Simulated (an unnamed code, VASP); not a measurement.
One calculation of Li27ClF26, two programs

```
Li Cl F
1.0
     0.00000    6.04200    6.04200
     6.04200    0.00000    6.04200
     6.04200    6.04200    0.00000
Li Cl F
27 1 26
Direct
  0.00002 0.00002 0.00002
  0.98434 0.98434 0.34900
  0.00002 0.00002 0.66660
  0.98434 0.34900 0.98434
  0.98434 0.34900 0.34900
  0.00198 0.33135 0.66667
  0.00002 0.66660 0.00002
  0.00198 0.66667 0.33135
  0.00198 0.66667 0.66667
  0.34900 0.98434 0.98434
  0.34900 0.98434 0.34900
  0.33135 0.00198 0.66667
  0.34900 0.34900 0.98434
  0.33331 0.33331 0.33331
  0.33331 0.33331 0.66673
  0.33135 0.66667 0.00198
  0.33331 0.66673 0.33331
  0.33135 0.66667 0.66667
  0.66660 0.00002 0.00002
  0.66667 0.00198 0.33135
  0.66667 0.00198 0.66667
  0.66667 0.33135 0.00198
  0.66673 0.33331 0.33331
  0.66667 0.33135 0.66667
  0.66667 0.66667 0.00198
  0.66667 0.66667 0.33135
  0.66667 0.66667 0.66667
  0.16667 0.16667 0.16667
  0.16667 0.16667 0.50642
  0.16667 0.16667 0.82691
  0.16667 0.50642 0.16667
  0.16590 0.50026 0.50026
  0.16667 0.50642 0.82691
  0.16667 0.82691 0.16667
  0.16667 0.82691 0.50642
  0.16743 0.83308 0.83308
  0.50642 0.16667 0.16667
  0.50026 0.16590 0.50026
  0.50642 0.16667 0.82691
  0.50026 0.50026 0.16590
  0.50026 0.50026 0.50026
  0.50241 0.50241 0.83092
  0.50642 0.82691 0.16667
  0.50241 0.83092 0.50241
  0.50241 0.83092 0.83092
  0.82691 0.16667 0.16667
  0.82691 0.16667 0.50642
  0.83308 0.16743 0.83308
  0.82691 0.50642 0.16667
  0.83092 0.50241 0.50241
  0.83092 0.50241 0.83092
  0.83308 0.83308 0.16743
  0.83092 0.83092 0.50241
  0.83308 0.83308 0.83308
```

Alike in both runs: functional PBE; k mesh 3 × 3 × 3; occupations fermi-dirac, width 0.01 eV; no spin polarisation.

The unnamed code relaxed the structure, and its values are those at the end. VASP's run is a single point on that final structure, the one shown.

|  | VASP | unnamed code |
| --- | --- | --- |
| version | VASP 6.6.1 | unnamed code |
| potentials or method | VASP PAW PBE potentials, release 64 (Li_sv, Cl, F) | plane-wave PAW, scalar-relativistic |
| plane-wave cutoff (eV) | 520 | 420 |
| valence electrons in the cell | 270 | 270 |

```tsv
	VASP	unnamed code	unnamed code less VASP
gap on the k mesh at the Fermi level (eV)	8.17	8.17	-0.003
rms of the force components (eV/Å)	0.005	0.005	-0.0002
```

The unnamed code's warnings: stress scf threshold loose.

Noted on VASP's run: the cutoff is under 1.25 times that of the potentials, so the pressure is a little rough.

Time and hardware:

|  | unnamed code | VASP |
| --- | --- | --- |
| wall time | 40 s | not given |
| run on | 1 thread | 1 core |
| processor | AMD EPYC 9R45 (Zen 5) | Intel Xeon Platinum 8488C (Sapphire Rapids) |
| launch command | `dft run input.yaml --threads 1 --pin off --max-ram 3072MiB --backend cpu --events-out ev --progress --plain --runs-dir out` | `mpirun -np 1 vasp_std > vasp.out` |

Each run was timed once on a shared host, so it is rough. The unnamed code's time covers its whole relaxation, of 5 steps. The unnamed code was a development build. These times show the scale of the cost.
